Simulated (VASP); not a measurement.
# MgB2 (P6/mmm) in VASP: vibrations by perturbation theory with PBE

Aim: the vibrations by perturbation theory of MgB2 with PBE.

Program: VASP 6.6.1. These are calculated values, not measurements. Logs are shortened: lines on timing, memory, paths and dates and some standing lists are left out, and cuts for length are marked.

## 1. The cell of the first run

The structure is hexagonal, space group P6/mmm (No. 191). Conventional cell: a = 3.086 Å, b = 3.086 Å, c = 3.524 Å, α = 90.00°, β = 90.00°, γ = 120.00°. Within 3.3 Å of Mg (site symmetry 6/mmm) lie 12 B at 2.51 Å and 6 Mg at 3.09 Å. Within 2.4 Å of B (site symmetry -6m2) lie 3 B at 1.78 Å.

## 2. Vibrations by perturbation theory, PBE

The input, INCAR:

```
ALGO     = Normal         # electronic algorithm
EDIFF    = 1E-8           # SCF threshold, eV
ENCUT    = 600            # plane-wave cutoff, eV
GGA      = PE             # functional
GGA_COMPAT= False        
IBRION   = 8              # ionic algorithm
ISIF     = 2              # what is computed and relaxed
ISMEAR   = 1              # smearing method
LASPH    = True           # aspherical terms in the spheres
LCHARG   = True           # write CHGCAR
LREAL    = False          # projectors in reciprocal space
LWAVE    = False          # write WAVECAR
NELM     = 120            # most SCF steps
NSW      = 1              # ionic steps
PREC     = Accurate       # precision mode
SIGMA    = 0.2            # smearing width, eV
```

The input, KPOINTS:

```
k-points
0
Gamma
  12 12 8
```

The input, POSCAR:

```
MgB2
1.0
    3.0860000000      0.0000000000      0.0000000000
   -1.5430000000      2.6725543961      0.0000000000
    0.0000000000      0.0000000000      3.5240000000
Mg B
1 2
Direct
    0.0000000000      0.0000000000      0.0000000000
    0.3333333333      0.6666666667      0.5000000000
    0.6666666667      0.3333333333      0.5000000000
```

Potentials or basis: VASP PAW PBE potentials, release 64 (Mg, B).

Started as:

```bash
$ cat potpaw_PBE.64/Mg/POTCAR potpaw_PBE.64/B/POTCAR > POTCAR
$ mpirun -np 1 vasp_std > vasp.out
```

OUTCAR:

```text
EDIFF = 1E-8
   ENCUT = 600
   GGA = PE
   IBRION = 8
   ISIF = 2
   ISMEAR = 1
   LASPH = True
   LREAL = False
   NELM = 120
   NSW = 1
   PREC = Accurate

 ion  position               nearest neighbor table
   1  0.000  0.000  0.000-   2 2.51   3 2.51   2 2.51   3 2.51   3 2.51   3 2.51   2 2.51   2 2.51
                             3 2.51   3 2.51   2 2.51   2 2.51
   2  0.333  0.667  0.500-   3 1.78   3 1.78   3 1.78   1 2.51   1 2.51   1 2.51   1 2.51   1 2.51
                             1 2.51
   3  0.667  0.333  0.500-   2 1.78   2 1.78   2 1.78   1 2.51   1 2.51   1 2.51   1 2.51   1 2.51
                             1 2.51

  LATTYP: Found a hexagonal cell.
 ALAT       =     3.0860000000
 C/A-ratio  =     1.1419313027

  Lattice vectors:

 A1 = (   3.0860000000,   0.0000000000,   0.0000000000)
 A2 = (  -1.5430000000,   2.6725543961,   0.0000000000)
 A3 = (   0.0000000000,   0.0000000000,   3.5240000000)

Analysis of symmetry for initial positions (statically):
=====================================================================
 Subroutine PRICEL returns:
 Original cell was already a primitive cell.

 Routine SETGRP: Setting up the symmetry group for a
 hexagonal supercell.

 Subroutine GETGRP returns: Found 24 space group operations
 (whereof 24 operations were pure point group operations)
 out of a pool of 24 trial point group operations.

The static configuration has the point symmetry D_6h.

Analysis of symmetry for dynamics (positions and initial velocities):
=====================================================================
 Subroutine PRICEL returns:
 Original cell was already a primitive cell.

 Routine SETGRP: Setting up the symmetry group for a
 hexagonal supercell.

 Subroutine GETGRP returns: Found 24 space group operations
 (whereof 24 operations were pure point group operations)
 out of a pool of 24 trial point group operations.

The dynamic configuration has the point symmetry D_6h.

 Subroutine INISYM returns: Found 24 space group operations
 (whereof 24 operations are pure point group operations),
 and found     1 'primitive' translations

----------------------------------------------------------------------------------------

                                     Primitive cell

  volume of cell :      29.0642

  direct lattice vectors                    reciprocal lattice vectors
     3.086000000  0.000000000  0.000000000     0.324044070  0.187086931  0.000000000
    -1.543000000  2.672554396  0.000000000     0.000000000  0.374173862  0.000000000
     0.000000000  0.000000000  3.524000000     0.000000000  0.000000000  0.283768445

  length of vectors
     3.086000000  3.086000000  3.524000000     0.374173862  0.374173862  0.283768445

  position of ions in fractional coordinates (direct lattice)
     0.000000000  0.000000000  0.000000000
     0.333333333  0.666666667  0.500000000
     0.666666667  0.333333333  0.500000000

  ion indices of the primitive-cell ions
   primitive index   ion index
                 1           1
                 2           2
                 3           3

----------------------------------------------------------------------------------------

 KPOINTS: k-points

Automatic generation of k-mesh.
 Grid dimensions read from file:
 generate k-points for:   12   12    8
[... 98 lines left out ...]
  volume of cell :       29.06
 maximum number of plane-waves:       986
 NGX is ok and might be reduce to    28

--------------------------------------- Ionic step        1  -------------------------------------------

 number of electron       8.0000000 magnetization

 Free energy of the ion-electron system (eV)
  ---------------------------------------------------
  ext. energy  EPLUGINS =         0.00000000
  ---------------------------------------------------
  free energy    TOTEN  =       -15.32296437 eV

  energy without entropy =      -15.32156557  energy(sigma->0) =      -15.32249810

 E-fermi :   5.2735     XC(G=0): -10.9072

 val. band max:        5.2113744224   @ k =   0.0833   0.0000   0.2500
 cond. band min:       5.2745356188   @ k =   0.3333   0.1667   0.3750
 fundamental gap:      0.0631611963
 Fermi energy:         5.2735030214

 k-point     1 :       0.0000    0.0000    0.0000
  band No.  band energies     occupation
      1      -7.1502      2.00000
      2       2.3249      2.00000
      3       5.6189     -0.03475
      4       5.6189     -0.03475
      5       6.9067     -0.00000
      6      11.5534      0.00000
      7      11.5534      0.00000
      8      13.3190      0.00000
[... 243 lines left out ...]
 k-point    24 :       0.3333    0.0000    0.1250
  band No.  band energies     occupation
      1      -5.1319      2.00000
      2       0.2566      2.00000
      3       3.2331      2.00000
      4       3.5757      2.00000
      5       9.0423     -0.00000
      6       9.9003      0.00000
      7      10.7454      0.00000
      8      14.8324      0.00000

 [... further k-points ...]
[... 5 lines left out ...]
  --------------------------------------------------------------------------------------
  -------------------------------------------------------------------------------------
  Total       -0.2712078     -0.2712078     -0.2273503     -0.0000000      0.0000000      0.0000000
  in kB      -14.9504526    -14.9504526    -12.5327882     -0.0000000      0.0000000      0.0000000
  external PRESSURE =     -14.1445645 kB  Pullay stress =       0.0000000 kB

 VOLUME and BASIS-vectors are now :
 -----------------------------------------------------------------------------
  energy-cutoff  :      600.00
  volume of cell :       29.06
      direct lattice vectors                 reciprocal lattice vectors
     3.086000000  0.000000000  0.000000000     0.324044070  0.187086931  0.000000000
    -1.543000000  2.672554396  0.000000000     0.000000000  0.374173862  0.000000000
     0.000000000  0.000000000  3.524000000     0.000000000  0.000000000  0.283768445

 POSITION                                       TOTAL-FORCE (eV/Angst)
 -----------------------------------------------------------------------------------
      0.00000      0.00000      0.00000        -0.000000      0.000000      0.000000
     -0.00000      1.78170      1.76200         0.000000     -0.000000     -0.000000
      1.54300      0.89085      1.76200        -0.000000      0.000000      0.000000
 -----------------------------------------------------------------------------------
    total drift:                                0.000000      0.000000     -0.000000

  FREE ENERGIE OF THE ION-ELECTRON SYSTEM (eV)
  ---------------------------------------------------
  free  energy   TOTEN  =       -15.3229643705 eV

  energy  without entropy=      -15.3215655738  energy(sigma->0) =      -15.32249810

[... ionic steps 2 to 3 ...]

--------------------------------------- Ionic step        4  -------------------------------------------

------------------------ aborting loop because EDIFF is reached ----------------------------------------
[... 11 lines left out ...]
[... ionic steps 8 to 8 ...]

--------------------------------------- Ionic step        9  -------------------------------------------

 Free energy of the ion-electron system (eV)
  ---------------------------------------------------
  ---------------------------------------------------
  free energy    TOTEN  =        -0.04171279 eV

  energy without entropy =       -0.04171279

------------------------ aborting loop because EDIFF is reached ----------------------------------------

 INTERNAL STRAIN TENSOR  FOR ION    2  DIRECTION 3   (eV/Angst):
 -----------------------------------------------------------------------------
     0.00397  0.00000  0.00000
     0.00000  0.00397 -0.00000
     0.00000  0.00000 -0.01096

 INTERNAL STRAIN TENSOR FOR ION    3 for displacements in x,y,z  (eV/Angst):
          X           Y           Z          XY          YZ          ZX
  --------------------------------------------------------------------------------
  x     0.00000     0.00000     0.00000     2.46114     0.00000     0.00000
  y     2.46114    -2.46114    -0.00000     0.00000     0.00000     0.00000
  z     0.00000     0.00000     0.00000     0.00000    -0.00000     0.00000

 SECOND DERIVATIVES (NOT SYMMETRIZED)
 ------------------------------------
               1X          1Y          1Z          2X          2Y          2Z          3X          3Y          3Z
  1X    -4.613591    0.000000    0.000000    2.306795    0.000000    0.000000    2.306795    0.000000    0.000000
  1Y     0.000000   -4.613591    0.000000    0.000000    2.306795    0.000000    0.000000    2.306795    0.000000
  1Z     0.000000    0.000000   -6.479274    0.000000    0.000000    3.239637   -0.000000    0.000000    3.239637
  2X     2.313332    0.000000    0.000000   -6.949738    0.000000    0.000000    4.636406    0.000000    0.000000
  2Y     0.000000    2.313332    0.000000   -0.000000   -6.949738    0.000000    0.000000    4.636406    0.000000
  2Z     0.000000    0.000000    3.239422    0.000000    0.000000  -11.036166   -0.000000    0.000000    7.796744
  3X     2.313332    0.000000    0.000000    4.636406    0.000000    0.000000   -6.949738    0.000000    0.000000
  3Y     0.000000    2.313332    0.000000    0.000000    4.636406    0.000000   -0.000000   -6.949738    0.000000
  3Z     0.000000    0.000000    3.239422   -0.000000    0.000000    7.796744    0.000000    0.000000  -11.036166

 Eigenvectors and eigenvalues of the dynamical matrix
 ----------------------------------------------------

   1 f  =   20.633671 THz   129.645178 2PiTHz  688.265178 cm-1    85.333968 meV
             X         Y         Z           dx          dy          dz
      0.000000  0.000000  0.000000     0.000000   -0.000000   -0.000000
     -0.000000  1.781703  1.762000     0.000000   -0.000000   -0.707107
      1.543000  0.890851  1.762000    -0.000000    0.000000    0.707107
[... 43 lines left out ...]
   9 f/i=    0.007016 THz     0.044080 2PiTHz    0.234015 cm-1     0.029014 meV
             X         Y         Z           dx          dy          dz
      0.000000  0.000000  0.000000     0.418277    0.595784    0.000000
     -0.000000  1.781703  1.762000     0.278570    0.396789    0.000000
      1.543000  0.890851  1.762000     0.278570    0.396789    0.000000

--------------------------------------------------------------------------------------------------------

 ELASTIC MODULI CONTR FROM IONIC RELAXATION (kBar)
 Direction    XX          YY          ZZ          XY          YZ          ZX
 --------------------------------------------------------------------------------
 XX         -57.6390     57.6390      0.0000     -0.0000     -0.0000      0.0000
 YY          57.6390    -57.6390     -0.0000      0.0000      0.0000      0.0000
 ZZ           0.0000     -0.0000     -0.0000      0.0000      0.0000      0.0000
 XY          -0.0000      0.0000      0.0000    -57.6390      0.0000      0.0000
 YZ          -0.0000      0.0000      0.0000      0.0000     -0.0000      0.0000
 ZX           0.0000      0.0000      0.0000      0.0000      0.0000      0.0000
 --------------------------------------------------------------------------------
```

Run time: 7.2 min. Hardware: 1 thread of Intel Xeon 8481C, shared host; peak memory 0.42 GiB.

Results:

- Highest phonon frequency at Γ: 688 cm⁻¹

Phonon frequencies in cm⁻¹ (negative: imaginary):
```tsv
q point	frequencies
(0.000, 0.000, 0.000)	0 0 0 331 331 392 540 540 688
```

Caveat: the cell stands under pressure or tension, which shifts response properties.
